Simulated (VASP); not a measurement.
Wanted: the native input for a VASP 6.6.1 run.

```
Task                   : single point
Functional             : PBE
Potentials or basis    : VASP PAW PBE potentials, release 64 (Sc_sv, Al)
Cutoff                 : 520 eV
k mesh                 : 6 × 6 × 4
Occupations            : gaussian, width 0.1 eV
Spin                   : no spin polarisation
Dipole correction      : no
Further INCAR settings : ALGO = Fast; EDIFF = 1e-06; NBANDS = 26
```

The structure of Sc3Al lies in POSCAR:

```
Sc3Al
1.0
    3.5431641500      0.0000000000      0.0000000000
    0.0000000000      3.5431641500      0.0000000000
    0.0000000000      0.0000000000      6.8083845100
Sc Al
3 1
Direct
    0.5000000000      0.5000000000      0.7176023100
    0.5000000000      0.5000000000      0.2823976900
    0.0000000000      0.0000000000      0.0000000000
    0.0000000000      0.0000000000      0.5000000000
```

The cell was generated, and may not be a known phase.

The input as run:

INCAR

```
SYSTEM = Sc3Al
PREC = Accurate ; ENCUT = 520
EDIFF = 1E-6 ; ISMEAR = 0
SIGMA = 0.1 ; LREAL = .FALSE.
LASPH = .TRUE. ; NELM = 60
ALGO = Fast ; ISIF = 2
LWAVE = .FALSE. ; LCHARG = .FALSE.
GGA = PE ; NBANDS = 26
```

KPOINTS

```
regular mesh
0
G
  6 6 4
  0 0 0
```

Potentials or basis: VASP PAW PBE potentials, release 64 (Sc_sv, Al).

Run with:

```sh
$ cat potpaw_PBE.64/Sc_sv/POTCAR potpaw_PBE.64/Al/POTCAR > POTCAR
$ mpirun -np 1 vasp_std > vasp.out
```

It gave:

* Pressure: 3.0 GPa
* Largest force: 0.530 eV/Å
* Band gap on the k mesh: zero (bands 18 and 19 overlap by 0.83 eV)

Caveat: the cell stands under pressure.

Run time: 3.2 min on 1 thread of Intel Xeon 8259CL, with other jobs on the host, peak memory 0.22 GiB.
